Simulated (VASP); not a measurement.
# TiAu (P-6m2) in VASP: single point with LDA

Aim: the single point of TiAu with LDA.

Everything below comes from runs of VASP 6.6.1. Logs are shortened: lines on timing, memory, paths and dates and some standing lists are left out, and cuts for length are marked.

## (1) The cell of the first run

The structure is hexagonal, space group P-6m2 (No. 187). Conventional cell: a = 2.986 Å, b = 2.986 Å, c = 4.554 Å, α = 90.00°, β = 90.00°, γ = 120.00°. Ti (site symmetry -6m2) has 6 Au at 2.86 Å and 6 Ti at 2.99 Å within 3.8 Å. Within 3.8 Å of Au (site symmetry -6m2) lie 6 Ti at 2.86 Å and 6 Au at 2.99 Å.

## (2) Single point, LDA

INCAR

```
PREC = Accurate
ENCUT = 500
EDIFF = 1E-6
ISMEAR = -1
SIGMA = 0.05
LREAL = False
LASPH = True
NELM = 120
ALGO = Normal
ISIF = 2
LWAVE = False
LCHARG = False
NBANDS = 18
GGA_COMPAT = False
```

KPOINTS

```
Automatic mesh
0
Gamma
  10 10 6
```

POSCAR

```
TiAu
1.0
    2.9864759300      0.0000000000      0.0000000000
   -1.4932379600      2.5863640200      0.0000000000
    0.0000000000      0.0000000000      4.5540180000
Ti Au
1 1
Direct
    0.0000000000      0.0000000000      0.0000000000
    0.3333333300      0.6666666700      0.5000000000
```

Potentials or basis: VASP PAW LDA potentials, release 64 (Ti_sv, Au).

Launch:

```console
> cat potpaw_LDA.64/Ti_sv/POTCAR potpaw_LDA.64/Au/POTCAR > POTCAR
> mpirun -np 1 vasp_std > vasp.out
```

OUTCAR:

```text
PREC = Accurate
   ENCUT = 500
   EDIFF = 1E-6
   ISMEAR = -1
   LREAL = False
   LASPH = True
   NELM = 120
   ISIF = 2

 ion  position               nearest neighbor table
   1  0.000  0.000  0.000-   2 2.86   2 2.86   2 2.86   2 2.86   2 2.86   2 2.86
   2  0.333  0.667  0.500-   1 2.86   1 2.86   1 2.86   1 2.86   1 2.86   1 2.86

  LATTYP: Found a hexagonal cell.
 ALAT       =     2.9864759300
 C/A-ratio  =     1.5248801955

  Lattice vectors:

 A1 = (   2.9864759300,   0.0000000000,   0.0000000000)
 A2 = (  -1.4932379600,   2.5863640200,   0.0000000000)
 A3 = (   0.0000000000,   0.0000000000,   4.5540180000)

Analysis of symmetry for initial positions (statically):
=====================================================================
 Subroutine PRICEL returns:
 Original cell was already a primitive cell.

 Routine SETGRP: Setting up the symmetry group for a
 hexagonal supercell.

 Subroutine GETGRP returns: Found 12 space group operations
 (whereof 12 operations were pure point group operations)
 out of a pool of 24 trial point group operations.

The static configuration has the point symmetry D_3h.

Analysis of symmetry for dynamics (positions and initial velocities):
=====================================================================
 Subroutine PRICEL returns:
 Original cell was already a primitive cell.

 Routine SETGRP: Setting up the symmetry group for a
 hexagonal supercell.

 Subroutine GETGRP returns: Found 12 space group operations
 (whereof 12 operations were pure point group operations)
 out of a pool of 24 trial point group operations.

The dynamic configuration has the point symmetry D_3h.

 Subroutine INISYM returns: Found 12 space group operations
 (whereof 12 operations are pure point group operations),
 and found     1 'primitive' translations

----------------------------------------------------------------------------------------

                                     Primitive cell

  volume of cell :      35.1758

  direct lattice vectors                    reciprocal lattice vectors
     2.986475930  0.000000000  0.000000000     0.334842813  0.193321588  0.000000000
    -1.493237960  2.586364020  0.000000000     0.000000000  0.386643176  0.000000000
     0.000000000  0.000000000  4.554018000     0.000000000  0.000000000  0.219586308

  length of vectors
     2.986475930  2.986475925  4.554018000     0.386643176  0.386643176  0.219586308

  position of ions in fractional coordinates (direct lattice)
     0.000000000  0.000000000  0.000000000
     0.333333330  0.666666670  0.500000000

  ion indices of the primitive-cell ions
   primitive index   ion index
                 1           1
                 2           2

----------------------------------------------------------------------------------------

 KPOINTS: Automatic mesh

Automatic generation of k-mesh.
 Grid dimensions read from file:
 generate k-points for:   10   10    6

 Generating k-lattice:

  Cartesian coordinates                     Fractional coordinates (reciprocal lattice)
     0.033484281  0.019332159  0.000000000     0.100000000 -0.000000000  0.000000000
     0.000000000  0.038664318  0.000000000     0.000000000  0.100000000  0.000000000
     0.000000000  0.000000000  0.036597718     0.000000000  0.000000000  0.166666667

  Length of vectors
     0.038664318  0.038664318  0.036597718

  Shift w.r.t. Gamma in fractional coordinates (k-lattice)
     0.000000000  0.000000000  0.000000000

 Subroutine IBZKPT returns following result:
 ===========================================

 Found     56 irreducible k-points:

 Following reciprocal coordinates:
            Coordinates               Weight
  0.000000  0.000000  0.000000      1.000000
  0.100000 -0.000000  0.000000      6.000000
  0.200000 -0.000000  0.000000      6.000000
  0.300000 -0.000000  0.000000      6.000000
  0.400000  0.000000  0.000000      6.000000
  0.500000 -0.000000  0.000000      3.000000
[... 16 lines left out ...]
  0.300000  0.100000  0.166667     24.000000
  0.400000  0.100000  0.166667     24.000000
 [... further k-points ...]
   k-points           NKPTS =     56   k-points in BZ     NKDIM =     56   number of bands    NBANDS=     18
   number of dos      NEDOS =    301   number of ions     NIONS =      2
   total plane-waves  NPLWV =  20736
   dimension x,y,z NGX =    24 NGY =   24 NGZ =   36
   dimension x,y,z NGXF=    48 NGYF=   48 NGZF=   72
   ions per type =               1   1
   NGX,Y,Z   is equivalent  to a cutoff of  13.36, 13.36, 13.14 a.u.
   NGXF,Y,Z  is equivalent  to a cutoff of  26.72, 26.72, 26.28 a.u.
 SYSTEM =  unknown system
   PREC   = accura    normal or accurate (medium, high low for compatibility)
   ISTART =      0    job   : 0-new  1-cont  2-samecut
   ICHARG =      2    charge: 1-file 2-atom 10-const
   ISPIN  =      1    spin polarized calculation?
   LNONCOLLINEAR =      F non collinear calculations
   LSORBIT =      F    spin-orbit coupling
   LASPH  =      T    aspherical Exc in radial PAW
   ENCUT  =  500.0 eV  36.75 Ry    6.06 a.u.   5.45  5.45  8.30*2*pi/ulx,y,z
   NELM   =    120;   NELMIN=  2; NELMDL= -5     # of ELM steps
   EDIFF  = 0.1E-05   stopping-criterion for ELM
   LREAL  =      F    real-space projection
   EDIFFG = 0.1E-04   stopping-criterion for IOM
   NSW    =      0    number of steps for IOM
   IBRION =     -1    ionic relax: 0-MD 1-quasi-New 2-CG
   NFREE  =      0    steps in history (QN), initial steepest desc. (CG)
   ISIF   =      2    stress and relaxation
   ISYM   =      2    0-nonsym 1-usesym 2-fastsym
   POTIM  = 0.5000    time-step for ionic-motion
   TEBEG  =    0.0;   TEEND  =   0.0 temperature during run
   PSTRESS=    0.0 pullay stress
   NELECT =      23.0000    total number of electrons
   NUPDOWN=      -1.0000    fix difference up-down
   EMIN   =  10.00;   EMAX   =-10.00  energy-range for DOS
   EFERMI =   0.00;   METHOD = LEGACY
   ISMEAR =    -1;   SIGMA  =   0.05  broadening in eV -4-tet -1-fermi 0-gaus
   EFERMI_NEDOS =   21; number of points for ismear=-14 and -15
   IALGO  =     38    algorithm
   IMIX   =      4    mixing-type and parameters
     AMIX     =   0.40;   BMIX     =  1.00
     AMIX_MAG =   1.60;   BMIX_MAG =  1.00
  volume/ion in A,a.u.               =      17.59       118.69
  Fermi-wavevector in a.u.,A,eV,Ry     =   1.420920  2.685150 27.470350  2.019014
  Thomas-Fermi vector in A             =   2.541784
   LORBIT       =      0    0 simple, 1 ext, 2 COOP (PROOUT), +10 PAW based schemes
   GGA     = CA    functional components
   LHFCALC =     F    Hartree Fock is set to
   AEXX    =    0.0000 exact exchange contribution
   IVDW    =     0    specifies the selected vdW correction
   LEPSILON=     F    determine dielectric tensor
   LRPA    =     F    only Hartree local field effects (RPA)
 non-spin polarized calculation
  energy-cutoff  :      500.00
  volume of cell :       35.18
 maximum number of plane-waves:       923
 NGX is ok and might be reduce to    24

 number of electron      23.0000007 magnetization

 Free energy of the ion-electron system (eV)
  ---------------------------------------------------
  ext. energy  EPLUGINS =         0.00000000
  ---------------------------------------------------
  free energy    TOTEN  =       -13.27252134 eV

  energy without entropy =      -13.24492238  energy(sigma->0) =      -13.25872186

 E-fermi :   8.6404     XC(G=0): -12.2603

 val. band max:        8.6389345333   @ k =   0.1000  -0.0000   0.0000
 cond. band min:       8.6720097691   @ k =   0.0000   0.0000   0.1667
 fundamental gap:      0.0330752357
 Fermi energy:         8.6404135529

 k-point     1 :       0.0000    0.0000    0.0000
  band No.  band energies     occupation
      1     -47.7087      2.00000
      2     -24.4420      2.00000
      3     -24.0632      2.00000
      4     -24.0632      2.00000
      5       0.0431      2.00000
      6       2.5678      2.00000
[... 10 lines left out ...]
     17      15.0555      0.00000
     18      22.6015      0.00000

 k-point     2 :       0.1000   -0.0000    0.0000
  band No.  band energies     occupation
      1     -47.7029      2.00000
      2     -24.4365      2.00000
      3     -24.1030      2.00000
      4     -24.0723      2.00000
      5       0.3340      2.00000
      6       2.6938      2.00000
[... 10 lines left out ...]
     17      15.0419      0.00000
     18      22.3195      0.00000

 k-point     3 :       0.2000   -0.0000    0.0000
  band No.  band energies     occupation
      1     -47.6875      2.00000
      2     -24.4223      2.00000
      3     -24.2060      2.00000
      4     -24.0960      2.00000
      5       1.1290      2.00000
      6       2.9603      2.00000
[... 10 lines left out ...]
     17      15.0200      0.00000
     18      19.5384      0.00000

 k-point     4 :       0.3000   -0.0000    0.0000
  band No.  band energies     occupation
      1     -47.6684      2.00000
      2     -24.4046      2.00000
      3     -24.3314      2.00000
      4     -24.1252      2.00000
      5       1.9799      2.00000
      6       3.1210      2.00000
[... 10 lines left out ...]
     17      15.0741      0.00000
     18      16.3340      0.00000

 k-point     5 :       0.4000    0.0000    0.0000
  band No.  band energies     occupation
      1     -47.6529      2.00000
      2     -24.4315      2.00000
      3     -24.3903      2.00000
      4     -24.1486      2.00000
      5       2.1334      2.00000
      6       3.0672      2.00000
[... 10 lines left out ...]
     17      15.4666      0.00000
     18      16.0806      0.00000

 k-point     6 :       0.5000   -0.0000    0.0000
  band No.  band energies     occupation
      1     -47.6470      2.00000
      2     -24.4694      2.00000
      3     -24.3848      2.00000
      4     -24.1576      2.00000
      5       2.0924      2.00000
      6       2.9265      2.00000
[... 10 lines left out ...]
     17      15.8608      0.00000
     18      17.0023      0.00000

 k-point     7 :       0.1000    0.1000    0.0000
  band No.  band energies     occupation
      1     -47.6922      2.00000
      2     -24.4267      2.00000
      3     -24.1713      2.00000
      4     -24.0917      2.00000
      5       0.8864      2.00000
      6       2.9101      2.00000
[... 10 lines left out ...]
     17      15.0260      0.00000
     18      20.9323      0.00000

 k-point     8 :       0.2000    0.1000    0.0000
  band No.  band energies     occupation
      1     -47.6750      2.00000
      2     -24.4108      2.00000
      3     -24.2785      2.00000
      4     -24.1252      2.00000
      5       1.8197      2.00000
      6       3.1299      2.00000
[... 10 lines left out ...]
     17      15.0609      0.00000
     18      17.8666      0.00000
[... 229 lines left out ...]
     17      14.4800      0.00000
     18      17.4714      0.00000

 k-point    20 :       0.5000   -0.0000    0.1667
  band No.  band energies     occupation
      1     -47.6470      2.00000
      2     -24.4687      2.00000
      3     -24.3848      2.00000
      4     -24.1578      2.00000
      5       2.0995      2.00000
      6       2.8209      2.00000
[... 10 lines left out ...]
     17      14.9622      0.00000
     18      16.8289      0.00000

 k-point    21 :       0.1000    0.1000    0.1667
  band No.  band energies     occupation
      1     -47.6921      2.00000
      2     -24.4288      2.00000
      3     -24.1712      2.00000
      4     -24.0917      2.00000
      5       1.0564      2.00000
      6       2.9925      2.00000
[... 10 lines left out ...]
     17      16.4358      0.00000
     18      21.0848      0.00000

 k-point    22 :       0.2000    0.1000    0.1667
  band No.  band energies     occupation
      1     -47.6749      2.00000
      2     -24.4120      2.00000
      3     -24.2781      2.00000
      4     -24.1253      2.00000
      5       1.9459      2.00000
      6       3.1792      2.00000
[... 10 lines left out ...]
     17      16.6855      0.00000
     18      18.2242      0.00000

 k-point    23 :       0.3000    0.1000    0.1667
  band No.  band energies     occupation
      1     -47.6577      2.00000
      2     -24.3954      2.00000
      3     -24.3831      2.00000
      4     -24.1591      2.00000
      5       2.3817      2.00000
      6       3.1051      2.00000
[... 10 lines left out ...]
     17      15.0449      0.00000
     18      17.6467      0.00000

 k-point    24 :       0.4000    0.1000    0.1667
  band No.  band energies     occupation
      1     -47.6470      2.00000
      2     -24.4475      2.00000
      3     -24.3848      2.00000
      4     -24.1799      2.00000
      5       2.3164      2.00000
      6       2.9103      2.00000
[... 10 lines left out ...]
     17      14.9742      0.00000
     18      17.2808      0.00000

 [... further k-points ...]

------------------------ aborting loop because EDIFF is reached ----------------------------------------

  FORCE on cell =-STRESS in cart. coord.  units (eV):
  Direction    XX          YY          ZZ          XY          YZ          ZX
  --------------------------------------------------------------------------------------
  -------------------------------------------------------------------------------------
  Total       -2.3822315     -2.3822315     -2.5654235     -0.0000000      0.0000000     -0.0000000
  in kB     -108.5053445   -108.5053442   -116.8493352     -0.0000002      0.0000000     -0.0000000
  external PRESSURE =    -111.2866746 kB  Pullay stress =       0.0000000 kB

 VOLUME and BASIS-vectors are now :
 -----------------------------------------------------------------------------
  energy-cutoff  :      500.00
  volume of cell :       35.18
      direct lattice vectors                 reciprocal lattice vectors
     2.986475930  0.000000000  0.000000000     0.334842813  0.193321588  0.000000000
    -1.493237960  2.586364020  0.000000000     0.000000000  0.386643176  0.000000000
     0.000000000  0.000000000  4.554018000     0.000000000  0.000000000  0.219586308

 POSITION                                       TOTAL-FORCE (eV/Angst)
 -----------------------------------------------------------------------------------
      0.00000      0.00000      0.00000        -0.000000      0.000000      0.000000
     -0.00000      1.72424      2.27701         0.000000      0.000000      0.000000
 -----------------------------------------------------------------------------------
    total drift:                                0.000005     -0.000003     -0.000000

  FREE ENERGIE OF THE ION-ELECTRON SYSTEM (eV)
  ---------------------------------------------------
  free  energy   TOTEN  =       -13.2725213387 eV

  energy  without entropy=      -13.2449223807  energy(sigma->0) =      -13.25872186
```

Wall time 35 s (1 thread of Intel Xeon 8481C, shared host); peak memory 0.16 GiB.

Results:

* Free energy: -13.2725 eV
* Pressure: -11.1 GPa
* Band gap on the k mesh: zero (an odd number of electrons rules out a gap without spin polarisation)

Stress tensor (GPa, compression positive):
```
-10.85   0.00   0.00
  0.00 -10.85   0.00
  0.00   0.00 -11.68
```

Caveat: the cell stands under tension; spin-orbit coupling is left out, which moves the levels of the heavy elements.

The gap in the log of VASP goes by the Fermi energy; the results here count the filled bands.